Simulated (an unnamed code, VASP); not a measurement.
## Two plane-wave programs on HfZr2S6

The input INCAR:

```
  PREC = Accurate
  ENCUT = 600
  EDIFF = 1E-7
  ISMEAR = 0
  SIGMA = 0.1
  LREAL = F
  LASPH = T
  NELM = 80
  ALGO = Normal
  ISIF = 3
  LWAVE = F
  LCHARG = F
  GGA = PE
  IBRION = 2
  NSW = 90
  EDIFFG = -0.04
```

Contents of KPOINTS:

```
Automatic mesh
0
Gamma
  3 3 3
```

The input POSCAR:

```
HfZr2S6
1.0
    3.1005330400      1.7900935900      5.8591019500
   -3.1005330400      1.7900935900      5.8591019500
    0.0000000000     -3.5801871700      5.8591019500
Zr Hf S
2 1 6
Direct
    0.8333333300      0.8333333300      0.8333333300
    0.1666666700      0.1666666700      0.1666666700
    0.5000000000      0.5000000000      0.5000000000
    0.2459699900      0.5793033200      0.9126366600
    0.9126366600      0.2459699900      0.5793033200
    0.5793033200      0.9126366600      0.2459699900
    0.4206966800      0.0873633400      0.7540300100
    0.0873633400      0.7540300100      0.4206966800
    0.7540300100      0.4206966800      0.0873633400
```

Input for the unnamed code:

```yaml
crystal:
  lattice:
    - [3.10053304, 1.79009359, 5.85910195]
    - [-3.10053304, 1.79009359, 5.85910195]
    - [0.0, -3.58018717, 5.85910195]
  atoms:
    - { symbol: Zr, position: [0.83333333, 0.83333333, 0.83333333] }
    - { symbol: Zr, position: [0.16666667, 0.16666667, 0.16666667] }
    - { symbol: Hf, position: [0.5, 0.5, 0.5] }
    - { symbol: S, position: [0.24596999, 0.57930332, 0.91263666] }
    - { symbol: S, position: [0.91263666, 0.24596999, 0.57930332] }
    - { symbol: S, position: [0.57930332, 0.91263666, 0.24596999] }
    - { symbol: S, position: [0.42069668, 0.08736334, 0.75403001] }
    - { symbol: S, position: [0.08736334, 0.75403001, 0.42069668] }
    - { symbol: S, position: [0.75403001, 0.42069668, 0.08736334] }
basis:
  ecutwfc: 420
kpoints:
  mp_grid: { grid: [3, 3, 3] }
hamiltonian:
  xc: pbe
scf:
  occupations: { method: gaussian, width: 0.1 }
  lower_state_search: "off"
output:
  forces: true
  stress: true
  eigenvalues: true
relax:
  adjacent_minimum: "off"
  f_tol: 0.04
  max_steps: 70
  cell: { stress_tol: 0.4 }
```

Alike in both runs: task relaxation of cell and atoms; functional PBE; k mesh 3 × 3 × 3; occupations gaussian, width 0.1 eV; no spin polarisation.

```csv
,VASP,unnamed code
version,VASP 6.6.1,unnamed code
potentials or method,"VASP PAW PBE potentials, release 64 (Zr_sv, Hf_pv, S), cutoff 600 eV","scalar-relativistic, plane waves, PAW"
valence electrons in the cell,70,86
```

The unnamed code gave:

| Property | Result |
| --- | --- |
| gap on the k mesh at the Fermi level, each at its own relaxed structure (eV) | 1.27 |
| relaxed volume (Å³/atom) | 25.56 |
| relaxed cell length with the largest relative difference (Å) | 7.515 |

**Question.** What did VASP give for the same quantities?

**Answer.** gap on the k mesh at the Fermi level, each at its own relaxed structure (eV): 1.26; relaxed volume (Å³/atom): 25.65; relaxed cell length with the largest relative difference (Å): 7.553.

VASP's potentials hold 70 valence electrons a cell and the unnamed code's 86, so a difference there can come from the potentials and not from the codes.

Spin-orbit coupling is off throughout. Noted on VASP's run: the volume moved by over 15 %.

Cost of the runs:

|  | unnamed code | VASP |
| --- | --- | --- |
| wall time | 40 s | not given |
| run on | 1 thread | 1 core |
| processor | Intel Xeon Platinum 8259CL (Skylake/Cascade Lake) | Intel Xeon 6975P-C (Granite Rapids) |
| launch command | `dft run input.yaml --threads 1 --pin off --max-ram 2560MiB --backend cpu --events-out ev --progress --plain --runs-dir out` | `mpirun -np 1 vasp_std > vasp.out` |

Each time is that of a single run on a host shared with other jobs, which can slow it. The unnamed code's time covers its whole relaxation, of 8 steps. The unnamed code was a development build. These times show the scale of the cost.
